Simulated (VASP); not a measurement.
Input of a VASP 6.6.1 run:

The input INCAR:

```
SYSTEM = AgPd7
ALGO = Normal
EDIFF = 1E-6
ENCUT = 400
GGA = PE
GGA_COMPAT = .False.
ISIF = 2
ISMEAR = -1
LASPH = .True.
LCHARG = .False.
LREAL = .False.
LWAVE = .False.
NBANDS = 50
NELM = 120
PREC = Accurate
SIGMA = 0.0816
```

File KPOINTS:

```
k-points
0
Gamma
  6 6 6
  0 0 0
```

POSCAR

```
AgPd7
1.0
    0.0000000000      3.9469666398      3.9469666398
    3.9469666398      0.0000000000      3.9469666398
    3.9469666398      3.9469666398      0.0000000000
Ag Pd
1 7
Direct
    0.0000000000      0.0000000000      0.0000000000
    0.0000000000      0.0000000000      0.5000000000
    0.0000000000      0.5000000000      0.0000000000
    0.0000000000      0.5000000000      0.5000000000
    0.5000000000      0.0000000000      0.0000000000
    0.5000000000      0.0000000000      0.5000000000
    0.5000000000      0.5000000000      0.0000000000
    0.5000000000      0.5000000000      0.5000000000
```

Potentials or basis: VASP PAW PBE potentials, release 64 (Ag, Pd).

Run with:

```console
$ cat potpaw_PBE.64/Ag/POTCAR potpaw_PBE.64/Pd/POTCAR > POTCAR
$ mpirun -np 1 vasp_std > vasp.out
```

**Question.** Predict the pressure.

**Answer.** 1.6 GPa.

**Question.** Predict the band gap on the k mesh.

**Answer.** Zero (an odd number of electrons rules out a gap without spin polarisation).

Timing: the PBE single point behind this (8 atoms in its input) took 83 s (wall time) on one MPI rank of Intel Xeon (Emerald Rapids). The host was shared, so the time is rough.
